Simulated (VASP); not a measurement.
# Si3Ge (Fm-3m) in VASP: single point with PBE

Aim: the single point of Si3Ge with PBE.

All numbers are computed with VASP 6.6.1; they aren't measurements. Logs are shortened: lines on timing, memory, paths and dates and some standing lists are left out, and cuts for length are marked.

## Step 1: The cell of the first run

Symmetry: Fm-3m, No. 225, cubic system. Conventional cell: a = 6.337 Å, b = 6.337 Å, c = 6.337 Å, α = 90.00°, β = 90.00°, γ = 90.00°. Within 3.6 Å of Si (site symmetry -43m) lie 10 Si at 2.74 to 3.17 Å and 4 Ge at 2.74 Å. Si (site symmetry m-3m) has 8 Si at 2.74 Å and 6 Ge at 3.17 Å within 3.6 Å. Ge (site symmetry m-3m) has 14 Si at 2.74 to 3.17 Å within 3.6 Å.

## Step 2: Single point, PBE

The input, POSCAR:

```
Si3Ge
1.0
    0.0000000000      3.1684927967      3.1684927967
    3.1684927967      0.0000000000      3.1684927967
    3.1684927967      3.1684927967      0.0000000000
Si Ge
3 1
Direct
    0.2500000000      0.2500000000      0.2500000000
    0.7500000000      0.7500000000      0.7500000000
    0.5000000000      0.5000000000      0.5000000000
    0.0000000000      0.0000000000      0.0000000000
```

The input, INCAR.step1:

```
PREC     = Accurate       # precision mode
ENCUT    = 410            # plane-wave cutoff, eV
EDIFF    = 1E-6           # SCF threshold, eV
ISMEAR   = 0              # smearing method
SIGMA    = 0.1            # smearing width, eV
LREAL    = F              # projectors in reciprocal space
LASPH    = T              # aspherical terms in the spheres
NELM     = 120            # most SCF steps
ALGO     = Normal         # electronic algorithm
ISIF     = 2              # what is computed and relaxed
LWAVE    = F              # write WAVECAR
LCHARG   = T              # write CHGCAR
GGA      = PE             # functional
NBANDS   = 21             # bands
GGA_COMPAT= F            
NEDOS    = 2001           # points of the DOS
LORBIT   = 11             # projections on sites
```

The input, KPOINTS.step1:

```
regular mesh
0
Gamma
  12 12 12
```

The input, INCAR.step2:

```
PREC     = Accurate       # precision mode
ENCUT    = 410            # plane-wave cutoff, eV
EDIFF    = 1E-6           # SCF threshold, eV
ISMEAR   = -5             # smearing method
SIGMA    = 0.1            # smearing width, eV
LREAL    = F              # projectors in reciprocal space
LASPH    = T              # aspherical terms in the spheres
NELM     = 120            # most SCF steps
ALGO     = Normal         # electronic algorithm
ISIF     = 2              # what is computed and relaxed
LWAVE    = F              # write WAVECAR
LCHARG   = F              # write CHGCAR
GGA      = PE             # functional
LORBIT   = 11             # projections on sites
NEDOS    = 2001           # points of the DOS
ICHARG   = 11             # starting density
GGA_COMPAT= F
```

The input, KPOINTS.step2:

```
regular mesh
0
Gamma
  18 18 18
```

Potentials or basis: VASP PAW PBE potentials, release 64 (Si, Ge_d).

Started as:

```console
$ cat potpaw_PBE.64/Si/POTCAR potpaw_PBE.64/Ge_d/POTCAR > POTCAR
$ cp INCAR.step1 INCAR
$ cp KPOINTS.step1 KPOINTS
$ mpirun -np 1 vasp_std > vasp.out
$ cp INCAR.step2 INCAR
$ cp KPOINTS.step2 KPOINTS
$ mpirun -np 1 vasp_std > vasp.out
```

OUTCAR:

```text
PREC = Accurate
   ENCUT = 410
   EDIFF = 1E-6
   ISMEAR = -5
   LREAL = F
   LASPH = T
   NELM = 120
   ISIF = 2
   GGA = PE
   LORBIT = 11
   ICHARG = 11

 ion  position               nearest neighbor table
   1  0.250  0.250  0.250-   4 2.74   4 2.74   4 2.74   3 2.74   4 2.74   3 2.74   3 2.74   3 2.74

   2  0.750  0.750  0.750-   3 2.74   3 2.74   3 2.74   3 2.74   4 2.74   4 2.74   4 2.74   4 2.74

   3  0.500  0.500  0.500-   1 2.74   1 2.74   1 2.74   1 2.74   2 2.74   2 2.74   2 2.74   2 2.74

   4  0.000  0.000  0.000-   2 2.74   2 2.74   2 2.74   1 2.74   2 2.74   1 2.74   1 2.74   1 2.74

  LATTYP: Found a face centered cubic cell.
 ALAT       =     6.3369855934

  Lattice vectors:

 A1 = (   0.0000000000,   3.1684927967,   3.1684927967)
 A2 = (   3.1684927967,   0.0000000000,   3.1684927967)
 A3 = (   3.1684927967,   3.1684927967,   0.0000000000)

Analysis of symmetry for initial positions (statically):
=====================================================================
 Subroutine PRICEL returns:
 Original cell was already a primitive cell.

 Routine SETGRP: Setting up the symmetry group for a
 face centered cubic supercell.

 Subroutine GETGRP returns: Found 48 space group operations
 (whereof 48 operations were pure point group operations)
 out of a pool of 48 trial point group operations.

The static configuration has the point symmetry O_h .

Analysis of symmetry for dynamics (positions and initial velocities):
=====================================================================
 Subroutine PRICEL returns:
 Original cell was already a primitive cell.

 Routine SETGRP: Setting up the symmetry group for a
 face centered cubic supercell.

 Subroutine GETGRP returns: Found 48 space group operations
 (whereof 48 operations were pure point group operations)
 out of a pool of 48 trial point group operations.

The dynamic configuration has the point symmetry O_h .

 Subroutine INISYM returns: Found 48 space group operations
 (whereof 48 operations are pure point group operations),
 and found     1 'primitive' translations

----------------------------------------------------------------------------------------

                                     Primitive cell

  volume of cell :      63.6192

  direct lattice vectors                    reciprocal lattice vectors
     0.000000000  3.168492797  3.168492797    -0.157803736  0.157803736  0.157803736
     3.168492797  0.000000000  3.168492797     0.157803736 -0.157803736  0.157803736
     3.168492797  3.168492797  0.000000000     0.157803736  0.157803736 -0.157803736

  length of vectors
     4.480925485  4.480925485  4.480925485     0.273324088  0.273324088  0.273324088

  position of ions in fractional coordinates (direct lattice)
     0.250000000  0.250000000  0.250000000
     0.750000000  0.750000000  0.750000000
     0.500000000  0.500000000  0.500000000
     0.000000000  0.000000000  0.000000000

  ion indices of the primitive-cell ions
   primitive index   ion index
                 1           1
                 2           2
                 3           3
                 4           4

----------------------------------------------------------------------------------------

 KPOINTS: regular mesh

Automatic generation of k-mesh.
 Grid dimensions read from file:
 generate k-points for:   18   18   18

 Generating k-lattice:

  Cartesian coordinates                     Fractional coordinates (reciprocal lattice)
    -0.008766874  0.008766874  0.008766874     0.055555556  0.000000000  0.000000000
     0.008766874 -0.008766874  0.008766874     0.000000000  0.055555556  0.000000000
     0.008766874  0.008766874 -0.008766874     0.000000000  0.000000000  0.055555556

  Length of vectors
     0.015184672  0.015184672  0.015184672

  Shift w.r.t. Gamma in fractional coordinates (k-lattice)
     0.000000000  0.000000000  0.000000000

 TETIRR: Found    806 inequivalent tetrahedra from    34992

 Subroutine IBZKPT returns following result:
 ===========================================

 Found    195 irreducible k-points:

 Following reciprocal coordinates:
            Coordinates               Weight
  0.000000  0.000000  0.000000      1.000000
  0.055556  0.000000  0.000000      8.000000
  0.111111  0.000000  0.000000      8.000000
  0.166667  0.000000  0.000000      8.000000
  0.222222  0.000000  0.000000      8.000000
  0.277778  0.000000  0.000000      8.000000
[... 16 lines left out ...]
 -0.277778  0.055556  0.000000     24.000000
 -0.222222  0.055556  0.000000     24.000000
 [... further k-points ...]
   k-points           NKPTS =    195   k-points in BZ     NKDIM =    195   number of bands    NBANDS=     17
   number of dos      NEDOS =   2001   number of ions     NIONS =      4
   total plane-waves  NPLWV =  27000
   dimension x,y,z NGX =    30 NGY =   30 NGZ =   30
   dimension x,y,z NGXF=    60 NGYF=   60 NGZF=   60
   ions per type =               3   1
   NGX,Y,Z   is equivalent  to a cutoff of  11.13, 11.13, 11.13 a.u.
   NGXF,Y,Z  is equivalent  to a cutoff of  22.26, 22.26, 22.26 a.u.
 SYSTEM =  unknown system
   PREC   = accura    normal or accurate (medium, high low for compatibility)
   ISTART =      0    job   : 0-new  1-cont  2-samecut
   ICHARG =     11    charge: 1-file 2-atom 10-const
   ISPIN  =      1    spin polarized calculation?
   LNONCOLLINEAR =      F non collinear calculations
   LSORBIT =      F    spin-orbit coupling
   LASPH  =      T    aspherical Exc in radial PAW
   ENCUT  =  410.0 eV  30.13 Ry    5.49 a.u.   7.40  7.40  7.40*2*pi/ulx,y,z
   NELM   =    120;   NELMIN=  2; NELMDL=  0     # of ELM steps
   EDIFF  = 0.1E-05   stopping-criterion for ELM
   LREAL  =      F    real-space projection
   EDIFFG = 0.1E-04   stopping-criterion for IOM
   NSW    =      0    number of steps for IOM
   IBRION =     -1    ionic relax: 0-MD 1-quasi-New 2-CG
   NFREE  =      0    steps in history (QN), initial steepest desc. (CG)
   ISIF   =      2    stress and relaxation
   ISYM   =      2    0-nonsym 1-usesym 2-fastsym
   POTIM  = 0.5000    time-step for ionic-motion
   TEBEG  =    0.0;   TEEND  =   0.0 temperature during run
   PSTRESS=    0.0 pullay stress
   NELECT =      26.0000    total number of electrons
   NUPDOWN=      -1.0000    fix difference up-down
   EMIN   =  10.00;   EMAX   =-10.00  energy-range for DOS
   EFERMI =   0.00;   METHOD = LEGACY
   ISMEAR =    -5;   SIGMA  =   0.10  broadening in eV -4-tet -1-fermi 0-gaus
   EFERMI_NEDOS =   21; number of points for ismear=-14 and -15
   IALGO  =     38    algorithm
   IMIX   =      4    mixing-type and parameters
     AMIX     =   0.40;   BMIX     =  1.00
     AMIX_MAG =   1.60;   BMIX_MAG =  1.00
  volume/ion in A,a.u.               =      15.90       107.33
  Fermi-wavevector in a.u.,A,eV,Ry     =   1.214889  2.295807 20.081587  1.475955
  Thomas-Fermi vector in A             =   2.350294
   LORBIT       =     11    0 simple, 1 ext, 2 COOP (PROOUT), +10 PAW based schemes
   GGA     = PE    functional components
   LHFCALC =     F    Hartree Fock is set to
   AEXX    =    0.0000 exact exchange contribution
   IVDW    =     0    specifies the selected vdW correction
   LEPSILON=     F    determine dielectric tensor
   LRPA    =     F    only Hartree local field effects (RPA)
 non-spin polarized calculation
 Fermi weights with tetrahedron method with Bloechl corrections
  energy-cutoff  :      410.00
  volume of cell :       63.62
 maximum number of plane-waves:      1243
 NGX is ok and might be reduce to    30

 number of electron      26.0000015 magnetization

 Free energy of the ion-electron system (eV)
  ---------------------------------------------------
  ext. energy  EPLUGINS =         0.00000000
  ---------------------------------------------------
  free energy    TOTEN  =       -18.63756153 eV

  energy without entropy =      -18.63756153  energy(sigma->0) =      -18.63756153

 E-fermi :   8.8101     XC(G=0): -11.1602

 val. band max:        8.9861496824   @ k =   0.2222   0.2222   0.0000
 cond. band min:       8.7051064714   @ k =  -0.2222   0.1667   0.0556
 fundamental gap:     -0.2810432110
 Fermi energy:         8.8100698462

 k-point     1 :       0.0000    0.0000    0.0000
  band No.  band energies     occupation
      1     -15.8781      2.00000
      2     -15.8781      2.00000
      3     -15.8781      2.00000
      4     -15.8639      2.00000
      5     -15.8639      2.00000
      6      -4.9793      2.00000
[... 9 lines left out ...]
     16       8.3185      2.00000
     17       8.3186      2.00000

 k-point     2 :       0.0556    0.0000    0.0000
  band No.  band energies     occupation
      1     -15.8781      2.00000
      2     -15.8781      2.00000
      3     -15.8781      2.00000
      4     -15.8639      2.00000
      5     -15.8639      2.00000
      6      -4.9456      2.00000
[... 9 lines left out ...]
     16       8.1798      2.00000
     17       8.1798      2.00000

 k-point     3 :       0.1111    0.0000    0.0000
  band No.  band energies     occupation
      1     -15.8780      2.00000
      2     -15.8778      2.00000
      3     -15.8778      2.00000
      4     -15.8638      2.00000
      5     -15.8638      2.00000
      6      -4.8445      2.00000
[... 392 lines left out ...]
 k-point    23 :      -0.2778    0.0556    0.0000
  band No.  band energies     occupation
      1     -15.8780      2.00000
      2     -15.8769      2.00000
      3     -15.8768      2.00000
      4     -15.8637      2.00000
      5     -15.8635      2.00000
      6      -3.9927      2.00000
[... 9 lines left out ...]
     16      10.0970      0.00000
     17      13.1220      0.00000

 k-point    24 :      -0.2222    0.0556    0.0000
  band No.  band energies     occupation
      1     -15.8781      2.00000
      2     -15.8772      2.00000
      3     -15.8770      2.00000
      4     -15.8638      2.00000
      5     -15.8636      2.00000
      6      -4.3171      2.00000
[... 9 lines left out ...]
     16       9.4120     -0.10546
     17      11.5594      0.00000

 [... further k-points ...]

------------------------ aborting loop because EDIFF is reached ----------------------------------------

  FORCE on cell =-STRESS in cart. coord.  units (eV):
  Direction    XX          YY          ZZ          XY          YZ          ZX
  --------------------------------------------------------------------------------------
  -------------------------------------------------------------------------------------
  Total       -0.0665080     -0.0665080     -0.0665080      0.0000000      0.0000000      0.0000000
  in kB       -1.6749292     -1.6749292     -1.6749292      0.0000000      0.0000000      0.0000000
  external PRESSURE =      -1.6749292 kB  Pullay stress =       0.0000000 kB

 VOLUME and BASIS-vectors are now :
 -----------------------------------------------------------------------------
  energy-cutoff  :      410.00
  volume of cell :       63.62
      direct lattice vectors                 reciprocal lattice vectors
     0.000000000  3.168492797  3.168492797    -0.157803736  0.157803736  0.157803736
     3.168492797  0.000000000  3.168492797     0.157803736 -0.157803736  0.157803736
     3.168492797  3.168492797  0.000000000     0.157803736  0.157803736 -0.157803736

 POSITION                                       TOTAL-FORCE (eV/Angst)
 -----------------------------------------------------------------------------------
      1.58425      1.58425      1.58425         0.000000      0.000000      0.000000
      4.75274      4.75274      4.75274        -0.000000     -0.000000     -0.000000
      3.16849      3.16849      3.16849        -0.000000     -0.000000      0.000000
      0.00000      0.00000      0.00000        -0.000000     -0.000000      0.000000
 -----------------------------------------------------------------------------------
    total drift:                                0.000000     -0.000000      0.000000

  FREE ENERGIE OF THE ION-ELECTRON SYSTEM (eV)
  ---------------------------------------------------
  free  energy   TOTEN  =       -18.6375615332 eV

  energy  without entropy=      -18.6375615332  energy(sigma->0) =      -18.63756153

 total charge

# of ion       s       p       d       tot
------------------------------------------
    1        0.856   0.681   0.000   1.537
    2        0.856   0.681   0.000   1.537
    3        0.845   0.688   0.000   1.533
    4        1.234   0.986  10.063  12.283
--------------------------------------------------
tot          3.792   3.035  10.063  16.889
```

Wall time 3.3 min (1 thread of Intel Xeon 8481C, shared host); peak memory 0.26 GiB.

Results:

```yaml
Valence_electrons_inside_the_program's_atomic_spheres: Si 1.54, 1.53 (each value once); Ge 12.28
```

Caveat: the highest band is partly filled, so the run has too few bands.
